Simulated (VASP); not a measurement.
# AlH3 (Cmmm) in VASP: single point with PBE

Aim: the single point of AlH3 with PBE.

All numbers are computed with VASP 6.6.1; they aren't measurements. Logs are shortened: lines on timing, memory, paths and dates and some standing lists are left out, and cuts for length are marked.

## Step 1: The cell of the first run

The structure is orthorhombic, space group Cmmm (No. 65). Conventional cell: a = 4.071 Å, b = 6.027 Å, c = 3.417 Å, α = 90.00°, β = 90.00°, γ = 90.00°. Within 2.7 Å of Al (site symmetry mmm) lie 6 H at 2.04 to 2.05 Å. H (site symmetry 2mm) has 4 H at 1.79 to 2.28 Å and 2 Al at 2.05 Å within 2.4 Å. H (site symmetry mmm) has 4 H at 1.93 Å and 2 Al at 2.04 Å within 2.6 Å.

## Step 2: Single point, PBE

INCAR

```
ALGO = Normal
EDIFF = 1E-7
ENCUT = 520
GGA = PE
ISIF = 2
ISMEAR = 0
LASPH = T
LCHARG = F
LREAL = F
LWAVE = F
NBANDS = 11
NELM = 80
PREC = Accurate
SIGMA = 0.1
```

KPOINTS

```
k-points
0
Gamma
  6 6 6
```

POSCAR

```
AlH3
1.0
    2.0353322100     -3.0136778900      0.0000000000
    2.0353322100      3.0136778900      0.0000000000
    0.0000000000      0.0000000000      3.4168242300
Al H
1 3
Direct
    0.0000000000      0.0000000000      0.5000000000
    0.7196844700      0.7196844700      0.0000000000
    0.2803155300      0.2803155300      0.0000000000
    0.5000000000      0.5000000000      0.5000000000
```

Potentials or basis: VASP PAW PBE potentials, release 64 (Al, H).

Launch:

```
$ cat potpaw_PBE.64/Al/POTCAR potpaw_PBE.64/H/POTCAR > POTCAR
$ mpirun -np 1 vasp_std > vasp.out
```

OUTCAR:

```text
EDIFF = 1E-7
   ENCUT = 520
   GGA = PE
   ISIF = 2
   ISMEAR = 0
   LASPH = T
   LREAL = F
   NELM = 80
   PREC = Accurate

 ion  position               nearest neighbor table
   1  0.000  0.000  0.500-   4 2.04   4 2.04   2 2.05   2 2.05   3 2.05   3 2.05
   2  0.720  0.720  0.000-   1 2.05   1 2.05
   3  0.280  0.280  0.000-   1 2.05   1 2.05
   4  0.500  0.500  0.500-   1 2.04   1 2.04

  LATTYP: Found a base centered orthorhombic cell.
 ALAT       =     4.0706644200
 B/A-ratio  =     1.4806810776
 C/A-ratio  =     0.8393775260

  Lattice vectors:

 A1 = (   2.0353322100,  -3.0136778900,   0.0000000000)
 A2 = (   2.0353322100,   3.0136778900,   0.0000000000)
 A3 = (   0.0000000000,   0.0000000000,   3.4168242300)

Analysis of symmetry for initial positions (statically):
=====================================================================
 Subroutine PRICEL returns:
 Original cell was already a primitive cell.

 Routine SETGRP: Setting up the symmetry group for a
 base centered orthorhombic supercell.

 Subroutine GETGRP returns: Found  8 space group operations
 (whereof  8 operations were pure point group operations)
 out of a pool of  8 trial point group operations.

The static configuration has the point symmetry D_2h.

Analysis of symmetry for dynamics (positions and initial velocities):
=====================================================================
 Subroutine PRICEL returns:
 Original cell was already a primitive cell.

 Routine SETGRP: Setting up the symmetry group for a
 base centered orthorhombic supercell.

 Subroutine GETGRP returns: Found  8 space group operations
 (whereof  8 operations were pure point group operations)
 out of a pool of  8 trial point group operations.

The dynamic configuration has the point symmetry D_2h.

 Subroutine INISYM returns: Found  8 space group operations
 (whereof  8 operations are pure point group operations),
 and found     1 'primitive' translations

----------------------------------------------------------------------------------------

                                     Primitive cell

  volume of cell :      41.9165

  direct lattice vectors                    reciprocal lattice vectors
     2.035332210 -3.013677890  0.000000000     0.245660142 -0.165910233  0.000000000
     2.035332210  3.013677890  0.000000000     0.245660142  0.165910233  0.000000000
     0.000000000  0.000000000  3.416824230     0.000000000  0.000000000  0.292669430

  length of vectors
     3.636596160  3.636596160  3.416824230     0.296437364  0.296437364  0.292669430

  position of ions in fractional coordinates (direct lattice)
     0.000000000  0.000000000  0.500000000
     0.719684470  0.719684470  0.000000000
     0.280315530  0.280315530  0.000000000
     0.500000000  0.500000000  0.500000000

  ion indices of the primitive-cell ions
   primitive index   ion index
                 1           1
                 2           2
                 3           3
                 4           4

----------------------------------------------------------------------------------------

 KPOINTS: k-points

Automatic generation of k-mesh.
 Grid dimensions read from file:
 generate k-points for:    6    6    6

 Generating k-lattice:

  Cartesian coordinates                     Fractional coordinates (reciprocal lattice)
     0.040943357 -0.027651705  0.000000000     0.166666667  0.000000000  0.000000000
     0.040943357  0.027651705  0.000000000     0.000000000  0.166666667  0.000000000
     0.000000000  0.000000000  0.048778238     0.000000000  0.000000000  0.166666667

  Length of vectors
     0.049406227  0.049406227  0.048778238

  Shift w.r.t. Gamma in fractional coordinates (k-lattice)
     0.000000000  0.000000000  0.000000000

 Subroutine IBZKPT returns following result:
 ===========================================

 Found     52 irreducible k-points:

 Following reciprocal coordinates:
            Coordinates               Weight
  0.000000  0.000000  0.000000      1.000000
  0.166667  0.000000  0.000000      4.000000
  0.333333 -0.000000  0.000000      4.000000
  0.500000 -0.000000  0.000000      2.000000
  0.166667  0.166667  0.000000      2.000000
  0.333333  0.166667  0.000000      4.000000
[... 16 lines left out ...]
  0.333333  0.333333  0.166667      4.000000
  0.500000  0.333333  0.166667      8.000000
 [... further k-points ...]
   k-points           NKPTS =     52   k-points in BZ     NKDIM =     52   number of bands    NBANDS=     11
   number of dos      NEDOS =    301   number of ions     NIONS =      4
   total plane-waves  NPLWV =  21952
   dimension x,y,z NGX =    28 NGY =   28 NGZ =   28
   dimension x,y,z NGXF=    56 NGYF=   56 NGZF=   56
   ions per type =               1   3
   NGX,Y,Z   is equivalent  to a cutoff of  12.80, 12.80, 13.62 a.u.
   NGXF,Y,Z  is equivalent  to a cutoff of  25.60, 25.60, 27.25 a.u.
 SYSTEM =  unknown system
   PREC   = accura    normal or accurate (medium, high low for compatibility)
   ISTART =      0    job   : 0-new  1-cont  2-samecut
   ICHARG =      2    charge: 1-file 2-atom 10-const
   ISPIN  =      1    spin polarized calculation?
   LNONCOLLINEAR =      F non collinear calculations
   LSORBIT =      F    spin-orbit coupling
   LASPH  =      T    aspherical Exc in radial PAW
   ENCUT  =  520.0 eV  38.22 Ry    6.18 a.u.   6.76  6.76  6.35*2*pi/ulx,y,z
   NELM   =     80;   NELMIN=  2; NELMDL= -5     # of ELM steps
   EDIFF  = 0.1E-06   stopping-criterion for ELM
   LREAL  =      F    real-space projection
   EDIFFG = 0.1E-05   stopping-criterion for IOM
   NSW    =      0    number of steps for IOM
   IBRION =     -1    ionic relax: 0-MD 1-quasi-New 2-CG
   NFREE  =      0    steps in history (QN), initial steepest desc. (CG)
   ISIF   =      2    stress and relaxation
   ISYM   =      2    0-nonsym 1-usesym 2-fastsym
   POTIM  = 0.5000    time-step for ionic-motion
   TEBEG  =    0.0;   TEEND  =   0.0 temperature during run
   PSTRESS=    0.0 pullay stress
   NELECT =       6.0000    total number of electrons
   NUPDOWN=      -1.0000    fix difference up-down
   EMIN   =  10.00;   EMAX   =-10.00  energy-range for DOS
   EFERMI =   0.00;   METHOD = LEGACY
   ISMEAR =     0;   SIGMA  =   0.10  broadening in eV -4-tet -1-fermi 0-gaus
   EFERMI_NEDOS =   21; number of points for ismear=-14 and -15
   IALGO  =     38    algorithm
   IMIX   =      4    mixing-type and parameters
     AMIX     =   0.40;   BMIX     =  1.00
     AMIX_MAG =   1.60;   BMIX_MAG =  1.00
  volume/ion in A,a.u.               =      10.48        70.72
  Fermi-wavevector in a.u.,A,eV,Ry     =   0.856374  1.618313  9.978201  0.733377
  Thomas-Fermi vector in A             =   1.973266
   LORBIT       =      0    0 simple, 1 ext, 2 COOP (PROOUT), +10 PAW based schemes
   GGA     = PE    functional components
   LHFCALC =     F    Hartree Fock is set to
   AEXX    =    0.0000 exact exchange contribution
   IVDW    =     0    specifies the selected vdW correction
   LEPSILON=     F    determine dielectric tensor
   LRPA    =     F    only Hartree local field effects (RPA)
 non-spin polarized calculation
 Gauss-broadening in eV      SIGMA  =   0.10
  energy-cutoff  :      520.00
  volume of cell :       41.92
 maximum number of plane-waves:      1146
   NGX = 13   NGY = 13   NGZ = 13

 number of electron       5.9999999 magnetization

 Free energy of the ion-electron system (eV)
  ---------------------------------------------------
  ext. energy  EPLUGINS =         0.00000000
  ---------------------------------------------------
  free energy    TOTEN  =       -10.68143423 eV

  energy without entropy =      -10.67232296  energy(sigma->0) =      -10.67687859

 E-fermi :   1.8536     XC(G=0):  -8.4306

 val. band max:        1.8531819658   @ k =  -0.1667   0.1667   0.0000
 cond. band min:       1.8588249165   @ k =  -0.1667   0.1667   0.3333
 fundamental gap:      0.0056429507
 Fermi energy:         1.8536263128

 k-point     1 :       0.0000    0.0000    0.0000
  band No.  band energies     occupation
      1      -7.5974      2.00000
      2       1.2804      2.00000
      3       1.9408      0.21753
      4       4.6359      0.00000
      5       6.1173      0.00000
      6       7.3836      0.00000
      7       8.8574      0.00000
      8      10.6870      0.00000
      9      11.8039      0.00000
     10      12.0105      0.00000
     11      15.6909      0.00000

 k-point     2 :       0.1667    0.0000    0.0000
  band No.  band energies     occupation
      1      -7.2728      2.00000
      2      -0.4112      2.00000
      3       2.7304      0.00000
      4       5.3489      0.00000
      5       5.8906      0.00000
      6       6.4059      0.00000
      7       8.8407      0.00000
      8      11.2393      0.00000
      9      12.2675      0.00000
     10      14.0377      0.00000
     11      14.0514      0.00000

 k-point     3 :       0.3333   -0.0000    0.0000
  band No.  band energies     occupation
      1      -6.3170      2.00000
      2      -2.6684      2.00000
      3       3.4675      0.00000
      4       4.6448      0.00000
      5       5.6194      0.00000
      6       7.2021      0.00000
      7       9.0955      0.00000
      8      10.6859      0.00000
      9      11.7483      0.00000
     10      15.7220      0.00000
     11      16.0477      0.00000
[... 267 lines left out ...]
 k-point    23 :       0.3333    0.3333    0.1667
  band No.  band energies     occupation
      1      -4.6269      2.00000
      2      -3.3912      2.00000
      3       1.3279      2.00000
      4       2.6130      0.00000
      5       4.5056      0.00000
      6       8.7144      0.00000
      7      10.1377      0.00000
      8      10.9208      0.00000
      9      13.7047      0.00000
     10      13.8395      0.00000
     11      15.1123      0.00000

 k-point    24 :       0.5000    0.3333    0.1667
  band No.  band energies     occupation
      1      -5.4414      2.00000
      2      -1.4024      2.00000
      3       0.9448      2.00000
      4       1.9612      0.12817
      5       4.6416      0.00000
      6       7.3818      0.00000
      7       9.5930      0.00000
      8      10.3520      0.00000
      9      13.9824      0.00000
     10      14.3350      0.00000
     11      15.6596      0.00000

 [... further k-points ...]
[... 5 lines left out ...]
  --------------------------------------------------------------------------------------
  -------------------------------------------------------------------------------------
  Total       -2.5036107     -1.7512419     -4.5268256     -0.0000000      0.0000000      0.0000000
  in kB      -95.6957412    -66.9378778   -173.0292679     -0.0000000      0.0000000      0.0000000
  external PRESSURE =    -111.8876290 kB  Pullay stress =       0.0000000 kB

 VOLUME and BASIS-vectors are now :
 -----------------------------------------------------------------------------
  energy-cutoff  :      520.00
  volume of cell :       41.92
      direct lattice vectors                 reciprocal lattice vectors
     2.035332210 -3.013677890  0.000000000     0.245660142 -0.165910233  0.000000000
     2.035332210  3.013677890  0.000000000     0.245660142  0.165910233  0.000000000
     0.000000000  0.000000000  3.416824230     0.000000000  0.000000000  0.292669430

 POSITION                                       TOTAL-FORCE (eV/Angst)
 -----------------------------------------------------------------------------------
      0.00000      0.00000      1.70841        -0.000000      0.000000      0.000000
      2.92959      0.00000      0.00000         0.568153      0.000000      0.000000
      1.14107      0.00000      0.00000        -0.568153      0.000000     -0.000000
      2.03533      0.00000      1.70841         0.000000      0.000000      0.000000
 -----------------------------------------------------------------------------------
    total drift:                               -0.000000     -0.000000     -0.000000

  FREE ENERGIE OF THE ION-ELECTRON SYSTEM (eV)
  ---------------------------------------------------
  free  energy   TOTEN  =       -10.6814342250 eV

  energy  without entropy=      -10.6723229630  energy(sigma->0) =      -10.67687859
```

Run time: 27 s. Hardware: 1 thread of Intel Xeon 8259CL, shared host; peak memory 0.16 GiB.

What came out:

```yaml
Free_energy: -10.6814 eV
Pressure: -11.2 GPa
Largest_force: 0.568 eV/Å
Band_gap_on_the_k_mesh: zero (band 3 reaches 3.87 eV, above the bottom of band 4 at -0.56 eV)
```

Forces on the atoms (eV/Å):
```
Al   0.000  0.000  0.000
H    0.568  0.000  0.000
H   -0.568  0.000  0.000
H    0.000  0.000  0.000
```

Stress tensor (GPa, compression positive):
```
 -9.57   0.00   0.00
  0.00  -6.69   0.00
  0.00   0.00 -17.30
```
